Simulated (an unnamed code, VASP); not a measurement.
## One calculation of SiO2, two programs

```
Si O
1.0
     0.00000    9.59422    7.48065
     4.62356    0.00000    7.48065
     4.62356    9.59422    0.00000
Si O
12 24
Cartesian
  6.2223 13.0230 12.9277
  7.6484 15.7597 12.9277
  1.5987 6.1654 5.4470
  3.0249 3.4288 5.4470
  3.0537 3.4694 2.3898
  1.5699 6.1248 2.3898
  7.6772 15.7190 9.8704
  6.1935 13.0636 9.8704
  6.1801 11.1693 7.4824
  3.0670 8.0191 7.4824
  6.1801 8.0191 7.4824
  3.0670 11.1693 7.4824
  2.3118 4.7971 5.9285
  6.9353 14.3913 13.4091
  2.6232 3.1271 3.9075
  2.0004 6.4671 3.9075
  7.2468 16.0613 11.3881
  6.6239 12.7213 11.3881
  6.5442 11.8155 8.9188
  2.7029 7.3729 8.9188
  6.5442 7.3729 8.9188
  2.7029 11.8155 8.9188
  2.1262 11.8041 6.3467
  7.1209 7.3844 6.3467
  2.1262 7.3844 6.3467
  7.1209 11.8041 6.3467
  6.9353 14.3913 9.3451
  2.3118 4.7971 1.8645
  4.6236 13.3732 9.8230
  4.6236 5.8153 9.8230
  6.4623 9.5942 7.5585
  2.7848 9.5942 7.5585
  4.6236 3.5709 5.5935
  4.6236 15.6176 5.5935
  4.6236 11.4486 7.1278
  4.6236 7.7398 7.1278
```

Alike in both runs: task electric field gradients; functional PBE; k mesh 3 × 3 × 3; occupations fermi-dirac, width 0.02 eV; no spin polarisation.

|  | VASP | unnamed code |
| --- | --- | --- |
| version | VASP 6.6.1 | unnamed code |
| potentials or method | VASP PAW PBE potentials, release 64 (Si, O) | plane-wave PAW, scalar-relativistic |
| plane-wave cutoff (eV) | 520 | 420 |
| valence electrons in the cell | 192 | 192 |

The unnamed code gave:

* gap on the k mesh at the Fermi level (eV): 5.69
* pressure (GPa): 3.5
* traceless stress, the component that is largest in VASP (GPa): -0.06
* rms of the force components (eV/Å): 0.149
* size of Vzz on the site where it differs most (V/Å²): 99.2

Q: Estimate VASP's values.

A: gap on the k mesh at the Fermi level (eV): 5.69; pressure (GPa): 3.6; traceless stress, the component that is largest in VASP (GPa): -0.08; rms of the force components (eV/Å): 0.143; size of Vzz on the site where it differs most (V/Å²): 94.2.

Atom by atom the forces differ by 0.015 eV/Å (rms over components). With one functional, cell and mesh, what is left measures potentials, basis and numerics. The unnamed code's warnings: xc potential rough in thin density.

How long it took:

- unnamed code: 94 s of wall time on 1 thread of an Intel Xeon Platinum 8488C (Sapphire Rapids), started by `dft run input.yaml --threads 1 --pin off --max-ram 2560MiB --backend cpu --events-out ev --progress --plain --runs-dir out`.

Each run was timed once on a shared host, so it is rough. A time includes anything else that the run computed. The unnamed code was a development build.
